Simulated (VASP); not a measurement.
# Sn4S8F (a cell with a defect) in VASP: single point with PBE+D3(BJ)

Aim: the single point of Sn4S8F (a cell with a defect) with PBE+D3(BJ).

Everything below comes from runs of VASP 6.6.1. Logs are shortened: lines on timing, memory, paths and dates and some standing lists are left out, and cuts for length are marked.

### Step 1. The cell of the first run

The cell holds a defect, 13 atoms: a = 7.210 Å, b = 6.244 Å, c = 5.460 Å, α = 90.00°, β = 90.00°, γ = 90.00°.

### Step 2. Single point, PBE+D3(BJ), collinear spin

INCAR

```
PREC = Accurate
ENCUT = 520
EDIFF = 1E-7
ISMEAR = 0
SIGMA = 0.05
LREAL = F
LASPH = T
NELM = 150
ALGO = Normal
ISIF = 2
LWAVE = F
LCHARG = F
ISPIN = 2
MAGMOM = 0 0 0 0 0 0 0 0 0 0 0 0 1
LORBIT = 11
GGA = PE
IVDW = 12
NBANDS = 72
```

KPOINTS

```
regular mesh
0
Gamma
  2 2 3
```

POSCAR

```
Sn4S8F
1.0
   -3.6050000000     -6.2440430000      0.0000000000
    5.4075000000     -3.1220220000      0.0000000000
    0.0000000000      0.0000000000      5.4600000000
Sn S F
4 8 1
Direct
    0.7571502123      0.4916326201      0.0113997211
    0.4954321918     -0.0018855841     -0.0049888802
    0.2440153026      0.4921512448      0.0113301184
   -0.0010949976     -0.0098191370     -0.0916590433
    0.5011656832      0.6550243464      0.7544618111
    0.5001114713      0.3253470500      0.2715677175
    0.2629272024      0.1669081881      0.7035307863
    0.1909788985      0.8298154067      0.2521291373
    0.0013534506      0.6258217397      0.7037748750
    0.0005505770      0.2900824827      0.2454495993
    0.7329880438      0.1646073753      0.7067435821
    0.8184136683      0.8254944036      0.2551362601
    0.5069245960      0.8155392638      0.3149963154
```

Potentials or basis: VASP PAW PBE potentials, release 64 (Sn_d, S, F).

Run with:

```console
> cat potpaw_PBE.64/Sn_d/POTCAR potpaw_PBE.64/S/POTCAR potpaw_PBE.64/F/POTCAR > POTCAR
> mpirun -np 1 vasp_std > vasp.out
```

OUTCAR:

```text
PREC = Accurate
   ENCUT = 520
   EDIFF = 1E-7
   ISMEAR = 0
   LREAL = F
   LASPH = T
   NELM = 150
   ISIF = 2
   ISPIN = 2
   LORBIT = 11
   GGA = PE
   IVDW = 12
 IVDW          = 12

 ion  position               nearest neighbor table
   1  0.757  0.492  0.011-  10 2.51  12 2.51   5 2.53   6 2.56   9 2.57  11 2.64   3 3.51   4 3.61
                             2 3.61   4 3.63   2 3.68   3 3.70
   2  0.495  0.998  0.995-  13 2.09   5 2.51   7 2.54   6 2.54  11 2.55   8 2.81  12 2.93   3 3.58
                             4 3.61   1 3.61   3 3.64   4 3.66   1 3.68
   3  0.244  0.492  0.011-  10 2.51   8 2.51   5 2.54   6 2.55   9 2.56   7 2.64   1 3.51   2 3.58
                             4 3.62   4 3.64   2 3.64   1 3.70
   4  0.999  0.990  0.908-  11 2.46   7 2.47  12 2.52   9 2.53   8 2.54  10 2.63   2 3.61   1 3.61
                             3 3.62   1 3.63   3 3.64   2 3.66
   5  0.501  0.655  0.754-   2 2.51   1 2.53   3 2.54
   6  0.500  0.325  0.272-   2 2.54   3 2.55   1 2.56
   7  0.263  0.167  0.704-   4 2.47   2 2.54   3 2.64
   8  0.191  0.830  0.252-  13 2.31   3 2.51   4 2.54  12 2.69   2 2.81
   9  0.001  0.626  0.704-   4 2.53   3 2.56   1 2.57
  10  0.001  0.290  0.245-   1 2.51   3 2.51   4 2.63
  11  0.733  0.165  0.707-   4 2.46   2 2.55   1 2.64
  12  0.818  0.825  0.255-  13 2.27   1 2.51   4 2.52   8 2.69   2 2.93
  13  0.507  0.816  0.315-   2 2.09  12 2.27   8 2.31

  LATTYP: Found a simple orthorhombic cell.
 ALAT       =     5.4600000000
 B/A-ratio  =     1.1435976870
 C/A-ratio  =     1.3205127949

  Lattice vectors:

 A1 = (   0.0000000000,   0.0000000000,  -5.4600000000)
 A2 = (   5.4075000000,  -3.1220220000,   0.0000000000)
 A3 = (  -3.6050000000,  -6.2440430000,   0.0000000000)

Analysis of symmetry for initial positions (statically):
=====================================================================
 Subroutine PRICEL returns:
 Original cell was already a primitive cell.

 Routine SETGRP: Setting up the symmetry group for a
 simple orthorhombic supercell.

 Subroutine GETGRP returns: Found  1 space group operations
 (whereof  1 operations were pure point group operations)
 out of a pool of  8 trial point group operations.

The static configuration has the point symmetry C_1 .

Analysis of symmetry for dynamics (positions and initial velocities):
=====================================================================
 Subroutine PRICEL returns:
 Original cell was already a primitive cell.

 Routine SETGRP: Setting up the symmetry group for a
 simple orthorhombic supercell.

 Subroutine GETGRP returns: Found  1 space group operations
 (whereof  1 operations were pure point group operations)
 out of a pool of  8 trial point group operations.

The dynamic configuration has the point symmetry C_1 .

Analysis of structural, dynamic, and magnetic symmetry:
=====================================================================
 Subroutine PRICEL returns:
 Original cell was already a primitive cell.

 Routine SETGRP: Setting up the symmetry group for a
 simple orthorhombic supercell.

 Subroutine GETGRP returns: Found  1 space group operations
 (whereof  1 operations were pure point group operations)
 out of a pool of  8 trial point group operations.

The overall configuration has the point symmetry C_1 .

 Subroutine INISYM returns: Found  1 space group operations
 (whereof  1 operations are pure point group operations),
 and found     1 'primitive' translations

----------------------------------------------------------------------------------------

                                     Primitive cell

  volume of cell :     245.8068

  direct lattice vectors                    reciprocal lattice vectors
    -3.605000000 -6.244043000  0.000000000    -0.069348136 -0.120114479  0.000000000
     5.407500000 -3.122022000  0.000000000     0.138696250 -0.080076319  0.000000000
     0.000000000  0.000000000  5.460000000     0.000000000  0.000000000  0.183150183

  length of vectors
     7.209999860  6.244043371  5.460000000     0.138696258  0.160152635  0.183150183

  position of ions in fractional coordinates (direct lattice)
     0.757150212  0.491632620  0.011399721
     0.495432192  0.998114416  0.995011120
     0.244015303  0.492151245  0.011330118
     0.998905002  0.990180863  0.908340957
     0.501165683  0.655024346  0.754461811
     0.500111471  0.325347050  0.271567717
[... 85 lines left out ...]
   ISYM   =      2    0-nonsym 1-usesym 2-fastsym
   POTIM  = 0.5000    time-step for ionic-motion
   TEBEG  =    0.0;   TEEND  =   0.0 temperature during run
   PSTRESS=    0.0 pullay stress
   NELECT =     111.0000    total number of electrons
   NUPDOWN=      -1.0000    fix difference up-down
   EMIN   =  10.00;   EMAX   =-10.00  energy-range for DOS
   EFERMI =   0.00;   METHOD = LEGACY
   ISMEAR =     0;   SIGMA  =   0.05  broadening in eV -4-tet -1-fermi 0-gaus
   EFERMI_NEDOS =   21; number of points for ismear=-14 and -15
   IALGO  =     38    algorithm
   IMIX   =      4    mixing-type and parameters
     AMIX     =   0.40;   BMIX     =  1.00
     AMIX_MAG =   1.60;   BMIX_MAG =  1.00
  volume/ion in A,a.u.               =      18.91       127.60
  Fermi-wavevector in a.u.,A,eV,Ry     =   1.255985  2.373468 21.463178  1.577499
  Thomas-Fermi vector in A             =   2.389715
   LORBIT       =     11    0 simple, 1 ext, 2 COOP (PROOUT), +10 PAW based schemes
   GGA     = PE    functional components
   LHFCALC =     F    Hartree Fock is set to
   AEXX    =    0.0000 exact exchange contribution
   IVDW    =    12    specifies the selected vdW correction
   LEPSILON=     F    determine dielectric tensor
   LRPA    =     F    only Hartree local field effects (RPA)
 spin polarized calculation
 Gauss-broadening in eV      SIGMA  =   0.05
  energy-cutoff  :      520.00
  volume of cell :      245.81
 maximum number of plane-waves:      6653
 NGX is ok and might be reduce to    54
   NGX = 27   NGY = 23   NGZ = 21

 number of electron     110.9999988 magnetization       0.0000885

 number of electron     110.9999988 magnetization      -0.0000125

 Free energy of the ion-electron system (eV)
  ---------------------------------------------------
  ext. energy  EPLUGINS =         0.00000000
  ---------------------------------------------------
  free energy    TOTEN  =       -53.43989394 eV

  energy without entropy =      -53.43989394  energy(sigma->0) =      -53.43989394

 E-fermi :   7.3632     XC(G=0): -10.4007

 val. band max:        7.1101601306   @ k =   0.5000   0.5000   0.0000
 cond. band min:       7.6110442548   @ k =   0.0000   0.5000   0.3333
 fundamental gap:      0.5008841242
 Fermi energy:         7.3631620054

 spin component 1

 k-point     1 :       0.0000    0.0000    0.0000
  band No.  band energies     occupation
      1     -16.7406      1.00000
      2     -14.9434      1.00000
      3     -14.9265      1.00000
      4     -14.8645      1.00000
      5     -14.8526      1.00000
      6     -14.8398      1.00000
[... 549 lines left out ...]
     66      12.2156      0.00000
     67      12.3006      0.00000
 Fermi energy:         7.3631620054

 spin component 2

 k-point     1 :       0.0000    0.0000    0.0000
  band No.  band energies     occupation
      1     -16.7406      1.00000
      2     -14.9434      1.00000
      3     -14.9265      1.00000
      4     -14.8645      1.00000
      5     -14.8526      1.00000
      6     -14.8398      1.00000
[... 549 lines left out ...]
     66      12.2156      0.00000
     67      12.3006      0.00000
 [bands above 67 left out]

------------------------ aborting loop because EDIFF is reached ----------------------------------------

 Edisp (eV)   -4.54947

 E8    (eV) :    -1.8445

  FORCE on cell =-STRESS in cart. coord.  units (eV):
  Direction    XX          YY          ZZ          XY          YZ          ZX
  --------------------------------------------------------------------------------------
  -------------------------------------------------------------------------------------
  Total      11.56066    12.98426    10.61610     2.07421     1.38219    -2.66142
  in kB      75.35280    84.63185    69.19613    13.51975     9.00919   -17.34724
  external pressure =       76.39 kB  Pullay stress =        0.00 kB

 VOLUME and BASIS-vectors are now :
 -----------------------------------------------------------------------------
  energy-cutoff  :      520.00
  volume of cell :      245.81
      direct lattice vectors                 reciprocal lattice vectors
    -3.605000000 -6.244043000  0.000000000    -0.069348136 -0.120114479  0.000000000
     5.407500000 -3.122022000  0.000000000     0.138696250 -0.080076319  0.000000000
     0.000000000  0.000000000  5.460000000     0.000000000  0.000000000  0.183150183

 POSITION                                       TOTAL-FORCE (eV/Angst)
 -----------------------------------------------------------------------------------
     -0.07102     -6.26257      0.06224         0.009834     -0.010073     -0.004742
      3.61127     -6.20964      5.43276         0.043581     -0.031660     -0.097335
      1.78163     -3.06015      0.06186         0.014250     -0.007867     -0.007548
      1.75335     -9.32857      4.95954         0.003129      0.004302     -0.011199
      1.73534     -5.17430      4.11936         0.000783      0.006552      0.017366
     -0.04359     -4.13846      1.48276        -0.018238      0.012891     -0.014315
     -0.04530     -2.16282      3.84128        -0.020098      0.017164      0.005560
      3.79875     -3.78318      1.37663        -0.022994     -0.004884      0.008319
      3.37925     -1.96228      3.84261         0.017306     -0.021663      0.019112
      1.56664     -0.90908      1.34015         0.023526     -0.012117      0.004002
     -1.75231     -5.09072      3.85882        -0.006991     -0.000705      0.003581
      1.51348     -7.68742      1.39304        -0.003411      0.020977      0.014637
      2.58257     -5.71139      1.71988        -0.040677      0.027082      0.062561
 -----------------------------------------------------------------------------------
    total drift:                                0.000750     -0.000256      0.000042

  FREE ENERGIE OF THE ION-ELECTRON SYSTEM (eV)
  ---------------------------------------------------
  free  energy   TOTEN  =       -57.9893591815 eV

  energy  without entropy=      -57.9893591815  energy(sigma->0) =      -57.98935918

 total charge

# of ion       s       p       d       tot
------------------------------------------
    1        1.029   1.075  10.159  12.263
    2        1.038   1.005  10.163  12.206
    3        1.030   1.077  10.159  12.266
    4        1.038   1.117  10.169  12.324
    5        1.372   2.353   0.000   3.726
    6        1.372   2.341   0.000   3.712
    7        1.372   2.342   0.000   3.715
    8        1.394   2.279   0.000   3.673
    9        1.372   2.342   0.000   3.714
   10        1.367   2.363   0.000   3.731
   11        1.372   2.343   0.000   3.714
   12        1.395   2.275   0.000   3.671
   13        1.769   4.287   0.000   6.056
--------------------------------------------------
tot         16.921  27.200  40.649  84.771

 magnetization (x)

# of ion       s       p       d       tot
------------------------------------------
    1        0.000   0.000   0.000   0.000
    2       -0.000  -0.000  -0.000  -0.000
    3        0.000   0.000   0.000   0.000
    4        0.000   0.000  -0.000   0.000
    5        0.000  -0.000   0.000  -0.000
    6       -0.000  -0.000   0.000  -0.000
    7        0.000   0.000   0.000   0.000
    8       -0.000  -0.000   0.000  -0.000
    9        0.000   0.000   0.000   0.000
   10        0.000   0.000   0.000   0.000
   11        0.000   0.000   0.000   0.000
   12       -0.000  -0.000   0.000  -0.000
   13       -0.000   0.000   0.000   0.000
--------------------------------------------------
tot         -0.000  -0.000  -0.000  -0.000
```

Run time: 8.4 min. Hardware: 1 thread of Intel Xeon 8259CL, shared host; peak memory 0.51 GiB.

What came out:

* Free energy: -57.9894 eV
* Pressure: 7.6 GPa
* Largest force: 0.111 eV/Å
* Net moment: 0.00 μB per cell
* Valence electrons inside the program's atomic spheres: Sn 12.26, 12.21, 12.27, 12.32; S 3.73, 3.71, 3.67 (each value once); F 6.06
* Dispersion energy per atom: -0.350 eV

Forces in eV/Å, atoms in the order of the input:
```
Sn   0.010 -0.010 -0.005
Sn   0.044 -0.032 -0.097
Sn   0.014 -0.008 -0.008
Sn   0.003  0.004 -0.011
S    0.001  0.007  0.017
S   -0.018  0.013 -0.014
S   -0.020  0.017  0.006
S   -0.023 -0.005  0.008
S    0.017 -0.022  0.019
S    0.024 -0.012  0.004
S   -0.007 -0.001  0.004
S   -0.003  0.021  0.015
F   -0.041  0.027  0.063
```

Stress tensor (GPa, compression positive):
```
 7.54  1.35 -1.73
 1.35  8.46  0.90
-1.73  0.90  6.92
```

Caveat: the k points lie up to 0.50 Å⁻¹ apart; spin-orbit coupling is left out, which moves the levels of the heavy elements.
